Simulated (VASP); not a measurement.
# C (P6_3/mmc) in VASP: relaxation of cell and atoms with PBE+D3(BJ)

Aim: the relaxation of cell and atoms of C with PBE+D3(BJ).

Everything below comes from runs of VASP 6.6.1. Logs are shortened: lines on timing, memory, paths and dates and some standing lists are left out, and cuts for length are marked.

## Step 1: The cell of the first run

It takes space group P6_3/mmc (No. 194, hexagonal). The conventional cell has a = 2.420 Å, b = 2.420 Å, c = 6.466 Å, α = 90.00°, β = 90.00°, γ = 120.00°. Within 1.9 Å of C (site symmetry -6m2) lie 3 C at 1.40 Å. Within 1.9 Å of C (site symmetry -6m2) lie 3 C at 1.40 Å.

## Step 2: Relaxation of cell and atoms, PBE+D3(BJ)

Input file INCAR:

```
  PREC = Accurate
  ENCUT = 600
  EDIFF = 1E-7
  ISMEAR = -1
  SIGMA = 0.1
  LREAL = False
  LASPH = True
  NELM = 120
  ALGO = Normal
  ISIF = 3
  LWAVE = False
  LCHARG = False
  GGA = PE
  IVDW = 12
  IBRION = 2
  NSW = 80
  EDIFFG = -0.01
  GGA_COMPAT = False
  NELMIN = 4
```

Input file KPOINTS:

```
Automatic mesh
0
Gamma
  9 9 3
```

Input file POSCAR:

```
C
1.0
    1.2101616239     -2.0960614180      0.0000000000
    1.2101616239      2.0960614180      0.0000000000
    0.0000000000      0.0000000000      6.4664946549
C
4
Direct
    0.0000000000      0.0000000000      0.2500000000
    0.0000000000      0.0000000000      0.7500000000
    0.3333333333      0.6666666667      0.2500000000
    0.6666666667      0.3333333333      0.7500000000
```

Potentials or basis: VASP PAW PBE potentials, release 64 (C).

Started as:

```console
cat potpaw_PBE.64/C/POTCAR > POTCAR
mpirun -np 1 vasp_std > vasp.out
```

OUTCAR:

```text
PREC = Accurate
   ENCUT = 600
   EDIFF = 1E-7
   ISMEAR = -1
   LREAL = False
   LASPH = True
   NELM = 120
   ISIF = 3
   GGA = PE
   IVDW = 12
   IBRION = 2
   NSW = 80
   EDIFFG = -0.01
   NELMIN = 4
 IVDW          = 12

 ion  position               nearest neighbor table
   1  0.000  0.000  0.250-   3 1.40   3 1.40   3 1.40
   2  0.000  0.000  0.750-   4 1.40   4 1.40   4 1.40
   3  0.333  0.667  0.250-   1 1.40   1 1.40   1 1.40
   4  0.667  0.333  0.750-   2 1.40   2 1.40   2 1.40

  LATTYP: Found a hexagonal cell.
 ALAT       =     2.4203232478
 C/A-ratio  =     2.6717483546

  Lattice vectors:

 A1 = (   1.2101616239,  -2.0960614180,   0.0000000000)
 A2 = (   1.2101616239,   2.0960614180,   0.0000000000)
 A3 = (   0.0000000000,   0.0000000000,   6.4664946549)

Analysis of symmetry for initial positions (statically):
=====================================================================
 Subroutine PRICEL returns:
 Original cell was already a primitive cell.

 Routine SETGRP: Setting up the symmetry group for a
 hexagonal supercell.

 Subroutine GETGRP returns: Found 24 space group operations
 (whereof 12 operations were pure point group operations)
 out of a pool of 24 trial point group operations.

The static configuration has the point symmetry D_3d.
 The point group associated with its full space group is D_6h.

Analysis of symmetry for dynamics (positions and initial velocities):
=====================================================================
 Subroutine PRICEL returns:
 Original cell was already a primitive cell.

 Routine SETGRP: Setting up the symmetry group for a
 hexagonal supercell.

 Subroutine GETGRP returns: Found 24 space group operations
 (whereof 12 operations were pure point group operations)
 out of a pool of 24 trial point group operations.

The dynamic configuration has the point symmetry D_3d.
 The point group associated with its full space group is D_6h.

 Subroutine INISYM returns: Found 24 space group operations
 (whereof 12 operations are pure point group operations),
 and found     1 'primitive' translations

----------------------------------------------------------------------------------------

                                     Primitive cell

  volume of cell :      32.8055

  direct lattice vectors                    reciprocal lattice vectors
     1.210161624 -2.096061418  0.000000000     0.413167952 -0.238542628  0.000000000
     1.210161624  2.096061418  0.000000000     0.413167952  0.238542628  0.000000000
     0.000000000  0.000000000  6.466494655     0.000000000  0.000000000  0.154643289

  length of vectors
     2.420323248  2.420323248  6.466494655     0.477085257  0.477085257  0.154643289

  position of ions in fractional coordinates (direct lattice)
     0.000000000  0.000000000  0.250000000
     0.000000000  0.000000000  0.750000000
     0.333333333  0.666666667  0.250000000
     0.666666667  0.333333333  0.750000000

  ion indices of the primitive-cell ions
   primitive index   ion index
                 1           1
                 2           2
                 3           3
                 4           4

----------------------------------------------------------------------------------------

 KPOINTS: Automatic mesh

Automatic generation of k-mesh.
 Grid dimensions read from file:
 generate k-points for:    9    9    3

 Generating k-lattice:

  Cartesian coordinates                     Fractional coordinates (reciprocal lattice)
     0.045907550 -0.026504736  0.000000000     0.111111111  0.000000000  0.000000000
     0.045907550  0.026504736  0.000000000     0.000000000  0.111111111  0.000000000
     0.000000000  0.000000000  0.051547763     0.000000000  0.000000000  0.333333333

  Length of vectors
     0.053009473  0.053009473  0.051547763

  Shift w.r.t. Gamma in fractional coordinates (k-lattice)
     0.000000000  0.000000000  0.000000000

 Subroutine IBZKPT returns following result:
 ===========================================

 Found     24 irreducible k-points:

 Following reciprocal coordinates:
            Coordinates               Weight
  0.000000  0.000000  0.000000      1.000000
  0.111111  0.000000  0.000000      6.000000
  0.222222 -0.000000  0.000000      6.000000
  0.333333 -0.000000  0.000000      6.000000
  0.444444 -0.000000  0.000000      6.000000
  0.111111  0.111111  0.000000      6.000000
[... 16 lines left out ...]
  0.333333  0.222222  0.333333     24.000000
  0.333333  0.333333  0.333333      4.000000
   k-points           NKPTS =     24   k-points in BZ     NKDIM =     24   number of bands    NBANDS=     12
   number of dos      NEDOS =    301   number of ions     NIONS =      4
   total plane-waves  NPLWV =  21600
   dimension x,y,z NGX =    20 NGY =   20 NGZ =   54
   dimension x,y,z NGXF=    40 NGYF=   40 NGZF=  108
   ions per type =               4
   NGX,Y,Z   is equivalent  to a cutoff of  13.74, 13.74, 13.88 a.u.
   NGXF,Y,Z  is equivalent  to a cutoff of  27.47, 27.47, 27.77 a.u.
 SYSTEM =  unknown system
   PREC   = accura    normal or accurate (medium, high low for compatibility)
   ISTART =      0    job   : 0-new  1-cont  2-samecut
   ICHARG =      2    charge: 1-file 2-atom 10-const
   ISPIN  =      1    spin polarized calculation?
   LNONCOLLINEAR =      F non collinear calculations
   LSORBIT =      F    spin-orbit coupling
   LASPH  =      T    aspherical Exc in radial PAW
   ENCUT  =  600.0 eV  44.10 Ry    6.64 a.u.   4.83  4.83 12.92*2*pi/ulx,y,z
   NELM   =    120;   NELMIN=  4; NELMDL= -5     # of ELM steps
   EDIFF  = 0.1E-06   stopping-criterion for ELM
   LREAL  =      F    real-space projection
   EDIFFG = -.1E-01   stopping-criterion for IOM
   NSW    =     80    number of steps for IOM
   IBRION =      2    ionic relax: 0-MD 1-quasi-New 2-CG
   NFREE  =      1    steps in history (QN), initial steepest desc. (CG)
   ISIF   =      3    stress and relaxation
   ISYM   =      2    0-nonsym 1-usesym 2-fastsym
   POTIM  = 0.5000    time-step for ionic-motion
   TEBEG  =    0.0;   TEEND  =   0.0 temperature during run
   PSTRESS=    0.0 pullay stress
   NELECT =      16.0000    total number of electrons
   NUPDOWN=      -1.0000    fix difference up-down
   EMIN   =  10.00;   EMAX   =-10.00  energy-range for DOS
   EFERMI =   0.00;   METHOD = LEGACY
   ISMEAR =    -1;   SIGMA  =   0.10  broadening in eV -4-tet -1-fermi 0-gaus
   EFERMI_NEDOS =   21; number of points for ismear=-14 and -15
   IALGO  =     38    algorithm
   IMIX   =      4    mixing-type and parameters
     AMIX     =   0.40;   BMIX     =  1.00
     AMIX_MAG =   1.60;   BMIX_MAG =  1.00
  volume/ion in A,a.u.               =       8.20        55.35
  Fermi-wavevector in a.u.,A,eV,Ry     =   1.288643  2.435183 22.593856  1.660602
  Thomas-Fermi vector in A             =   2.420585
   LORBIT       =      0    0 simple, 1 ext, 2 COOP (PROOUT), +10 PAW based schemes
   GGA     = PE    functional components
   LHFCALC =     F    Hartree Fock is set to
   AEXX    =    0.0000 exact exchange contribution
   IVDW    =    12    specifies the selected vdW correction
   LEPSILON=     F    determine dielectric tensor
   LRPA    =     F    only Hartree local field effects (RPA)
 conjugate gradient relaxation of ions
 non-spin polarized calculation
  energy-cutoff  :      600.00
  volume of cell :       32.81
 maximum number of plane-waves:      1125
 NGX is ok and might be reduce to    20

--------------------------------------- Ionic step        1  -------------------------------------------

 number of electron      16.0000000 magnetization

 Free energy of the ion-electron system (eV)
  ---------------------------------------------------
  ext. energy  EPLUGINS =         0.00000000
  ---------------------------------------------------
  free energy    TOTEN  =       -36.70472526 eV

  energy without entropy =      -36.69732853  energy(sigma->0) =      -36.70102690

------------------------ aborting loop because EDIFF is reached ----------------------------------------

 Edisp (eV)   -0.64953

 E8    (eV) :    -0.1849

  FORCE on cell =-STRESS in cart. coord.  units (eV):
  Direction    XX          YY          ZZ          XY          YZ          ZX
  --------------------------------------------------------------------------------------
  -------------------------------------------------------------------------------------
  Total       5.65788     5.65788     0.24019     0.00000     0.00000     0.00000
  in kB     276.32357   276.32357    11.73061     0.00000     0.00000     0.00000
  external pressure =      188.13 kB  Pullay stress =        0.00 kB
[... 103 lines left out ...]
  FREE ENERGIE OF THE ION-ELECTRON SYSTEM (eV)
  ---------------------------------------------------
  free  energy   TOTEN  =       -37.4571466625 eV

  energy  without entropy=      -37.4497867347  energy(sigma->0) =      -37.45346670

[... ionic steps 4 to 9 ...]

--------------------------------------- Ionic step       10  -------------------------------------------

 number of electron      16.0000001 magnetization

------------------------ aborting loop because EDIFF is reached ----------------------------------------

 Edisp (eV)   -0.63055

 E8    (eV) :    -0.1789
[... 73 lines left out ...]
  energy  without entropy=      -37.4527313068  energy(sigma->0) =      -37.45659245

--------------------------------------- Ionic step       12  -------------------------------------------

 number of electron      16.0000001 magnetization

 Free energy of the ion-electron system (eV)
  ---------------------------------------------------
  ext. energy  EPLUGINS =         0.00000000
  ---------------------------------------------------
  free energy    TOTEN  =       -36.83050665 eV

  energy without entropy =      -36.82277537  energy(sigma->0) =      -36.82664101

 E-fermi :   4.7265     XC(G=0): -10.3703

 val. band max:        4.7075774336   @ k =   0.3333   0.3333   0.0000
 cond. band min:       4.7347446536   @ k =   0.3333   0.3333   0.3333
 fundamental gap:      0.0271672200
 Fermi energy:         4.7264706005

 k-point     1 :       0.0000    0.0000    0.0000
  band No.  band energies     occupation
      1     -14.9193      2.00000
      2     -14.6027      2.00000
      3      -3.8047      2.00000
      4      -1.7659      2.00000
      5       1.7140      2.00000
      6       1.7140      2.00000
      7       1.7339      2.00000
      8       1.7339      2.00000
      9       9.0831      0.00000
     10      13.0459      0.00000
     11      13.0459      0.00000
     12      13.1012      0.00000
[... 378 lines left out ...]
  FREE ENERGIE OF THE ION-ELECTRON SYSTEM (eV)
  ---------------------------------------------------
  free  energy   TOTEN  =       -37.4610546356 eV

  energy  without entropy=      -37.4533233476  energy(sigma->0) =      -37.45718899

 reached required accuracy - stopping structural energy minimisation
```

It took 76 s on 1 thread of Intel Xeon 8481C, shared host; peak memory 0.17 GiB.

Results:

- Free energy: -37.4611 eV
- Relaxed volume: 8.77 Å³/atom
- Relaxed cell: a = 2.466 Å, b = 2.466 Å, c = 6.663 Å, α = 90.00°, β = 90.00°, γ = 120.00°
- Space group after relaxing (to 0.1 Å): P6_3/mmc (No. 194)
- Energy gained by relaxing: 26.7 meV/atom
- Ionic steps: 12
- Pressure after relaxing: 0.0 GPa
- Band gap on the k mesh: zero (bands 8 and 9 overlap by 0.03 eV)
- Dispersion energy per atom: -0.158 eV

Step by step:
```csv
step,energy change (eV),largest force (eV/Å),pressure (GPa),volume (Å³)
1,0.0000,0.0000,18.81,32.81
2,0.4895,0.0000,-33.38,37.54
3,-0.1029,0.0000,-0.53,34.14
4,-0.1032,0.0000,0.34,34.08
5,-0.1032,0.0000,0.68,34.05
6,-0.1039,0.0000,0.63,34.14
7,-0.1054,0.0000,0.46,34.42
8,-0.1068,0.0000,0.19,34.98
9,-0.1068,0.0000,0.17,35.04
10,-0.1068,0.0000,0.15,35.07
11,-0.1062,0.0000,-1.27,35.18
12,-0.1068,0.0000,-0.01,35.09
```

Final structure:
```
C
1.0
     1.23293   -2.13550    0.00000
     1.23293    2.13550    0.00000
     0.00000    0.00000    6.66304
C
4
Direct
  0.00000 0.00000 0.25000
  0.00000 0.00000 0.75000
  0.33333 0.66667 0.25000
  0.66667 0.33333 0.75000
```

The gap in the log of VASP goes by the Fermi energy; the results here count the filled bands.